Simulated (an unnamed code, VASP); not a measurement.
Two plane-wave programs on Si4Ru

```xyz
5
Lattice="3.0141 0.0000 0.0000 0.0000 3.0141 0.0000 0.0000 0.0000 8.1654" Properties=species:S:1:pos:R:3 pbc="T T T"
Si    1.5070    1.5070    6.9073
Si    1.5070    1.5070    1.2582
Si    0.0000    0.0000    2.6289
Si    0.0000    0.0000    5.5366
Ru    1.5070    1.5070    4.0827
```

Alike in both runs: functional PBE; k mesh 12 × 12 × 6; occupations gaussian, width 0.1 eV; no spin polarisation.

The unnamed code relaxed the structure, and its values are those at the end. VASP's run is a single point on that final structure, the one shown.

```csv
,VASP,unnamed code
version,VASP 6.6.1,unnamed code
potentials or method,"VASP PAW PBE potentials, release 64 (Si, Ru_pv)","scalar-relativistic, plane waves, PAW"
plane-wave cutoff (eV),520,420
valence electrons in the cell,30,32
```

|  | VASP | unnamed code | unnamed code less VASP |
| --- | --- | --- | --- |
| gap on the k mesh at the Fermi level (eV) | none | none | - |
| pressure (GPa) | 0.0 | 0.0 | +0.05 |

A gap of «none» marks a metal or a gap that the smearing closes. The functional is the same, so the differences come from potentials, cutoffs and numerics. VASP's potentials hold 30 valence electrons a cell and the unnamed code's 32, so a difference there can come from the potentials and not from the codes.

Time and hardware:

- unnamed code: 105 s of wall time on 1 thread of an Intel Xeon Platinum 8259CL (Skylake/Cascade Lake), started by `dft run input.yaml --threads 1 --pin off --max-ram 2560MiB --backend cpu --events-out ev --progress --plain --runs-dir out`.

Each run was timed once on a shared host, so it is rough. The unnamed code's time covers its whole relaxation, of 7 steps. The unnamed code was a development build.
